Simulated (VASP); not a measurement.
# Mg3Te2O (P4/mmm) in VASP: relaxation of cell and atoms with PBE

Aim: the relaxation of cell and atoms of Mg3Te2O with PBE.

Everything below comes from runs of VASP 6.6.1. Logs are shortened: lines on timing, memory, paths and dates and some standing lists are left out, and cuts for length are marked.

## Step 1: The cell of the first run

It takes space group P4/mmm (No. 123, tetragonal). Conventional cell: a = 4.100 Å, b = 4.100 Å, c = 7.300 Å, α = 90.00°, β = 90.00°, γ = 90.00°. Within 2.9 Å of Mg (site symmetry mmm) lie 2 O at 2.05 Å and 4 Te at 2.74 Å and 4 Mg at 2.90 Å. Mg (site symmetry 4/mmm) has 8 Te at 3.43 Å and 2 O at 3.65 Å and 12 Mg at 4.10 to 4.19 Å within 4.5 Å. Te (site symmetry 4mm) has 8 Mg at 2.74 to 3.43 Å and 4 O at 3.43 Å and 2 Te at 3.65 Å within 3.7 Å. O (site symmetry 4/mmm) has 4 Mg at 2.05 Å within 2.7 Å.

## Step 2: Relaxation of cell and atoms, PBE

Contents of INCAR:

```
ALGO     = Normal         # electronic algorithm
EDIFF    = 1E-7           # SCF threshold, eV
EDIFFG   = -0.08          # ionic threshold
ENCUT    = 600            # plane-wave cutoff, eV
GGA      = PE             # functional
GGA_COMPAT= False        
IBRION   = 2              # ionic algorithm
ISIF     = 3              # what is computed and relaxed
ISMEAR   = 0              # smearing method
LASPH    = True           # aspherical terms in the spheres
LCHARG   = False          # write CHGCAR
LREAL    = False          # projectors in reciprocal space
LWAVE    = False          # write WAVECAR
NELM     = 120            # most SCF steps
NELMIN   = 4            
NSW      = 36             # ionic steps
PREC     = Accurate       # precision mode
SIGMA    = 0.15           # smearing width, eV
```

Contents of KPOINTS:

```
k-points
0
Gamma
  3 3 2
```

Contents of POSCAR:

```
Mg3Te2O
1.0
    4.1000000000      0.0000000000      0.0000000000
    0.0000000000      4.1000000000      0.0000000000
    0.0000000000      0.0000000000      7.3000000000
Mg Te O
3 2 1
Direct
    0.0000000000      0.5000000000      0.0000000000
    0.5000000000      0.0000000000      0.0000000000
    0.5000000000      0.5000000000      0.5000000000
    0.0000000000      0.0000000000      0.7500000000
    0.0000000000      0.0000000000      0.2500000000
    0.5000000000      0.5000000000      0.0000000000
```

Potentials or basis: VASP PAW PBE potentials, release 64 (Mg, Te, O).

Started as:

```
$ cat potpaw_PBE.64/Mg/POTCAR potpaw_PBE.64/Te/POTCAR potpaw_PBE.64/O/POTCAR > POTCAR
$ mpirun -np 1 vasp_std > vasp.out
```

OUTCAR:

```text
EDIFF = 1E-7
   EDIFFG = -0.08
   ENCUT = 600
   GGA = PE
   IBRION = 2
   ISIF = 3
   ISMEAR = 0
   LASPH = True
   LREAL = False
   NELM = 120
   NELMIN = 4
   NSW = 36
   PREC = Accurate

 ion  position               nearest neighbor table
   1  0.000  0.500  0.000-   6 2.05   6 2.05   4 2.74   4 2.74   5 2.74   5 2.74   2 2.90   2 2.90
                             2 2.90   2 2.90
   2  0.500  0.000  0.000-   6 2.05   6 2.05   4 2.74   5 2.74   4 2.74   5 2.74   1 2.90   1 2.90
                             1 2.90   1 2.90
   3  0.500  0.500  0.500-   4 3.43   5 3.43   4 3.43   5 3.43   4 3.43   5 3.43   4 3.43   5 3.43

   4  0.000  0.000  0.750-   1 2.74   2 2.74   1 2.74   2 2.74   3 3.43   3 3.43   3 3.43   3 3.43
                             5 3.65   5 3.65
   5  0.000  0.000  0.250-   1 2.74   2 2.74   1 2.74   2 2.74   3 3.43   3 3.43   3 3.43   3 3.43
                             4 3.65   4 3.65
   6  0.500  0.500  0.000-   1 2.05   2 2.05   2 2.05   1 2.05

  LATTYP: Found a simple tetragonal cell.
 ALAT       =     4.1000000000
 C/A-ratio  =     1.7804878049

  Lattice vectors:

 A1 = (   4.1000000000,   0.0000000000,   0.0000000000)
 A2 = (   0.0000000000,   4.1000000000,   0.0000000000)
 A3 = (   0.0000000000,   0.0000000000,   7.3000000000)

Analysis of symmetry for initial positions (statically):
=====================================================================
 Subroutine PRICEL returns:
 Original cell was already a primitive cell.

 Routine SETGRP: Setting up the symmetry group for a
 simple tetragonal supercell.

 Subroutine GETGRP returns: Found 16 space group operations
 (whereof 16 operations were pure point group operations)
 out of a pool of 16 trial point group operations.

The static configuration has the point symmetry D_4h.

Analysis of symmetry for dynamics (positions and initial velocities):
=====================================================================
 Subroutine PRICEL returns:
 Original cell was already a primitive cell.

 Routine SETGRP: Setting up the symmetry group for a
 simple tetragonal supercell.

 Subroutine GETGRP returns: Found 16 space group operations
 (whereof 16 operations were pure point group operations)
 out of a pool of 16 trial point group operations.

The dynamic configuration has the point symmetry D_4h.

 Subroutine INISYM returns: Found 16 space group operations
 (whereof 16 operations are pure point group operations),
 and found     1 'primitive' translations

----------------------------------------------------------------------------------------

                                     Primitive cell

  volume of cell :     122.7130

  direct lattice vectors                    reciprocal lattice vectors
     4.100000000  0.000000000  0.000000000     0.243902439  0.000000000  0.000000000
     0.000000000  4.100000000  0.000000000     0.000000000  0.243902439  0.000000000
     0.000000000  0.000000000  7.300000000     0.000000000  0.000000000  0.136986301

  length of vectors
     4.100000000  4.100000000  7.300000000     0.243902439  0.243902439  0.136986301

  position of ions in fractional coordinates (direct lattice)
     0.000000000  0.500000000  0.000000000
     0.500000000  0.000000000  0.000000000
     0.500000000  0.500000000  0.500000000
     0.000000000  0.000000000  0.750000000
     0.000000000  0.000000000  0.250000000
     0.500000000  0.500000000  0.000000000

  ion indices of the primitive-cell ions
   primitive index   ion index
                 1           1
                 2           2
                 3           3
                 4           4
                 5           5
                 6           6

----------------------------------------------------------------------------------------

 KPOINTS: k-points

Automatic generation of k-mesh.
 Grid dimensions read from file:
 generate k-points for:    3    3    2

 Generating k-lattice:

  Cartesian coordinates                     Fractional coordinates (reciprocal lattice)
     0.081300813  0.000000000  0.000000000     0.333333333  0.000000000  0.000000000
     0.000000000  0.081300813  0.000000000     0.000000000  0.333333333  0.000000000
     0.000000000  0.000000000  0.068493151     0.000000000  0.000000000  0.500000000

  Length of vectors
     0.081300813  0.081300813  0.068493151

  Shift w.r.t. Gamma in fractional coordinates (k-lattice)
     0.000000000  0.000000000  0.000000000

 Subroutine IBZKPT returns following result:
 ===========================================

 Found      6 irreducible k-points:

 Following reciprocal coordinates:
            Coordinates               Weight
  0.000000  0.000000  0.000000      1.000000
  0.333333  0.000000  0.000000      4.000000
  0.333333  0.333333  0.000000      4.000000
  0.000000  0.000000  0.500000      1.000000
  0.333333  0.000000  0.500000      4.000000
  0.333333  0.333333  0.500000      4.000000
   k-points           NKPTS =      6   k-points in BZ     NKDIM =      6   number of bands    NBANDS=     16
   number of dos      NEDOS =    301   number of ions     NIONS =      6
   total plane-waves  NPLWV =  77760
   dimension x,y,z NGX =    36 NGY =   36 NGZ =   60
   dimension x,y,z NGXF=    72 NGYF=   72 NGZF=  120
   ions per type =               3   2   1
   NGX,Y,Z   is equivalent  to a cutoff of  14.60, 14.60, 13.66 a.u.
   NGXF,Y,Z  is equivalent  to a cutoff of  29.19, 29.19, 27.33 a.u.
 SYSTEM =  unknown system
   PREC   = accura    normal or accurate (medium, high low for compatibility)
   ISTART =      0    job   : 0-new  1-cont  2-samecut
   ICHARG =      2    charge: 1-file 2-atom 10-const
   ISPIN  =      1    spin polarized calculation?
   LNONCOLLINEAR =      F non collinear calculations
   LSORBIT =      F    spin-orbit coupling
   LASPH  =      T    aspherical Exc in radial PAW
   ENCUT  =  600.0 eV  44.10 Ry    6.64 a.u.   8.19  8.19 14.58*2*pi/ulx,y,z
   NELM   =    120;   NELMIN=  4; NELMDL= -5     # of ELM steps
   EDIFF  = 0.1E-06   stopping-criterion for ELM
   LREAL  =      F    real-space projection
   EDIFFG = -.8E-01   stopping-criterion for IOM
   NSW    =     36    number of steps for IOM
   IBRION =      2    ionic relax: 0-MD 1-quasi-New 2-CG
   NFREE  =      1    steps in history (QN), initial steepest desc. (CG)
   ISIF   =      3    stress and relaxation
   ISYM   =      2    0-nonsym 1-usesym 2-fastsym
   POTIM  = 0.5000    time-step for ionic-motion
   TEBEG  =    0.0;   TEEND  =   0.0 temperature during run
   PSTRESS=    0.0 pullay stress
   NELECT =      24.0000    total number of electrons
   NUPDOWN=      -1.0000    fix difference up-down
   EMIN   =  10.00;   EMAX   =-10.00  energy-range for DOS
   EFERMI =   0.00;   METHOD = LEGACY
   ISMEAR =     0;   SIGMA  =   0.15  broadening in eV -4-tet -1-fermi 0-gaus
   EFERMI_NEDOS =   21; number of points for ismear=-14 and -15
   IALGO  =     38    algorithm
   IMIX   =      4    mixing-type and parameters
     AMIX     =   0.40;   BMIX     =  1.00
     AMIX_MAG =   1.60;   BMIX_MAG =  1.00
  volume/ion in A,a.u.               =      20.45       138.02
  Fermi-wavevector in a.u.,A,eV,Ry     =   0.950273  1.795756 12.286316  0.903019
  Thomas-Fermi vector in A             =   2.078634
   LORBIT       =      0    0 simple, 1 ext, 2 COOP (PROOUT), +10 PAW based schemes
   GGA     = PE    functional components
   LHFCALC =     F    Hartree Fock is set to
   AEXX    =    0.0000 exact exchange contribution
   IVDW    =     0    specifies the selected vdW correction
   LEPSILON=     F    determine dielectric tensor
   LRPA    =     F    only Hartree local field effects (RPA)
 conjugate gradient relaxation of ions
 non-spin polarized calculation
 Gauss-broadening in eV      SIGMA  =   0.15
  energy-cutoff  :      600.00
  volume of cell :      122.71
 maximum number of plane-waves:      4121
 NGX is ok and might be reduce to    36

--------------------------------------- Ionic step        1  -------------------------------------------

 number of electron      23.9999997 magnetization

 Free energy of the ion-electron system (eV)
  ---------------------------------------------------
  ext. energy  EPLUGINS =         0.00000000
  ---------------------------------------------------
  free energy    TOTEN  =       -20.77940379 eV

  energy without entropy =      -20.73663476  energy(sigma->0) =      -20.75801927

 E-fermi :   5.3723     XC(G=0):  -9.3941

 val. band max:        5.3358283464   @ k =   0.3333   0.3333   0.0000
 cond. band min:       5.4083386463   @ k =   0.3333   0.3333   0.0000
 fundamental gap:      0.0725102999
 Fermi energy:         5.3723428785

 k-point     1 :       0.0000    0.0000    0.0000
  band No.  band energies     occupation
      1     -12.3441      2.00000
      2      -6.6103      2.00000
      3      -5.6478      2.00000
      4      -0.3936      2.00000
      5       1.0691      2.00000
      6       1.0691      2.00000
[... 8 lines left out ...]
     15       8.7206      0.00000
     16       9.1605      0.00000
[... 315 lines left out ...]
 POSITION                                       TOTAL-FORCE (eV/Angst)
 -----------------------------------------------------------------------------------
      0.00000      2.03320      8.05494        -0.000000     -0.000000      0.000000
      2.03320     -0.00000      8.05494        -0.000000     -0.000000      0.000000
      2.03320      2.03320      4.02747        -0.000000     -0.000000      0.000000
      0.00000     -0.00000      5.81626        -0.000000      0.000000     -0.171932
      4.06640     -0.00000      2.23868         0.000000     -0.000000      0.171932
      2.03320      2.03320      8.05494        -0.000000     -0.000000      0.000000
 -----------------------------------------------------------------------------------
    total drift:                                0.000000     -0.000000      0.000000

  FREE ENERGIE OF THE ION-ELECTRON SYSTEM (eV)
  ---------------------------------------------------
  free  energy   TOTEN  =       -21.7799014465 eV

  energy  without entropy=      -21.7646510345  energy(sigma->0) =      -21.77227624

--------------------------------------- Ionic step        7  -------------------------------------------

 number of electron      23.9999990 magnetization

 Free energy of the ion-electron system (eV)
  ---------------------------------------------------
  ext. energy  EPLUGINS =         0.00000000
  ---------------------------------------------------
  free energy    TOTEN  =       -21.78358683 eV

  energy without entropy =      -21.76844027  energy(sigma->0) =      -21.77601355

 E-fermi :   4.6190     XC(G=0):  -9.0962

 val. band max:        4.6058938884   @ k =   0.0000   0.0000   0.0000
 cond. band min:       5.0392178809   @ k =   0.3333   0.3333   0.0000
 fundamental gap:      0.4333239925
 Fermi energy:         4.6190476308

 k-point     1 :       0.0000    0.0000    0.0000
  band No.  band energies     occupation
      1     -13.3997      2.00000
      2      -6.7791      2.00000
      3      -6.0850      2.00000
      4      -0.6756      2.00000
      5       0.3304      2.00000
      6       0.3304      2.00000
[... 8 lines left out ...]
     15       7.6701      0.00000
     16       8.2003      0.00000
[... 115 lines left out ...]
 POSITION                                       TOTAL-FORCE (eV/Angst)
 -----------------------------------------------------------------------------------
      0.00000      2.03541      0.00000        -0.000000      0.000000     -0.000000
      2.03541      4.07081      0.00000        -0.000000      0.000000     -0.000000
      2.03541      2.03541      4.01908        -0.000000      0.000000     -0.000000
      0.00000      4.07081      5.79220        -0.000000      0.000000     -0.067268
      0.00000     -0.00000      2.24596         0.000000     -0.000000      0.067268
      2.03541      2.03541      0.00000        -0.000000      0.000000     -0.000000
 -----------------------------------------------------------------------------------
    total drift:                                0.000000      0.000000     -0.000000

  FREE ENERGIE OF THE ION-ELECTRON SYSTEM (eV)
  ---------------------------------------------------
  free  energy   TOTEN  =       -21.7835868299 eV

  energy  without entropy=      -21.7684402727  energy(sigma->0) =      -21.77601355

 reached required accuracy - stopping structural energy minimisation
```

Wall time 3.2 min (1 thread of Intel Xeon 8481C, shared host); peak memory 0.28 GiB.

Results:

| Property | Result |
| --- | --- |
| Free energy | -21.7836 eV |
| Relaxed volume | 22.20 Å³/atom |
| Relaxed cell | a = 4.071 Å, b = 4.071 Å, c = 8.038 Å, α = 90.00°, β = 90.00°, γ = 90.00° |
| Space group after relaxing (to 0.1 Å) | P4/mmm (No. 123) |
| Energy gained by relaxing | 167.4 meV/atom |
| Ionic steps | 7 |
| Pressure after relaxing | 0.0 GPa |
| Largest force after relaxing | 0.067 eV/Å |
| Band gap on the k mesh | 0.10 eV (least direct gap 0.46 eV) |

Forces in eV/Å, atoms in the order of the input:
```
Mg   0.000  0.000  0.000
Mg   0.000  0.000  0.000
Mg   0.000  0.000  0.000
Te   0.000  0.000 -0.067
Te   0.000  0.000  0.067
O    0.000  0.000  0.000
```

Stress tensor (GPa, compression positive):
```
 0.05  0.00  0.00
 0.00  0.05  0.00
 0.00  0.00 -0.21
```

The path:
| step | energy change (eV) | largest force (eV/Å) | pressure (GPa) | volume (Å³) |
| --- | --- | --- | --- | --- |
| 1 | 0.0000 | 2.7858 | 7.78 | 122.71 |
| 2 | -0.7802 | 0.5363 | -2.53 | 141.14 |
| 3 | -0.7814 | 0.6027 | -2.24 | 140.32 |
| 4 | -0.9557 | 0.3431 | -1.18 | 136.29 |
| 5 | -0.9998 | 0.1945 | -0.12 | 133.61 |
| 6 | -1.0005 | 0.1719 | 0.07 | 133.19 |
| 7 | -1.0042 | 0.0673 | -0.04 | 133.20 |

Final structure:
```yaml
crystal:
  lattice:
    - [4.07081, 0.00000, 0.00000]
    - [0.00000, 4.07081, 0.00000]
    - [0.00000, 0.00000, 8.03816]
  atoms:
    - { symbol: Mg, position: [0.00000, 0.50000, 0.00000] }
    - { symbol: Mg, position: [0.50000, 0.00000, 0.00000] }
    - { symbol: Mg, position: [0.50000, 0.50000, 0.50000] }
    - { symbol: Te, position: [0.00000, 0.00000, 0.72059] }
    - { symbol: Te, position: [0.00000, 0.00000, 0.27941] }
    - { symbol: O, position: [0.50000, 0.50000, 0.00000] }
```

Caveat: the k points lie up to 0.51 Å⁻¹ apart in the final cell; semilocal functionals underestimate gaps, and a narrow one can read as zero; spin-orbit coupling is left out, which moves the levels of the heavy elements; the relaxation stopped at a loose force limit of 0.08 eV/Å, so its end isn't a converged minimum. A k mesh can miss the band edges.

The gap in the log of VASP goes by the Fermi energy; the results here count the filled bands.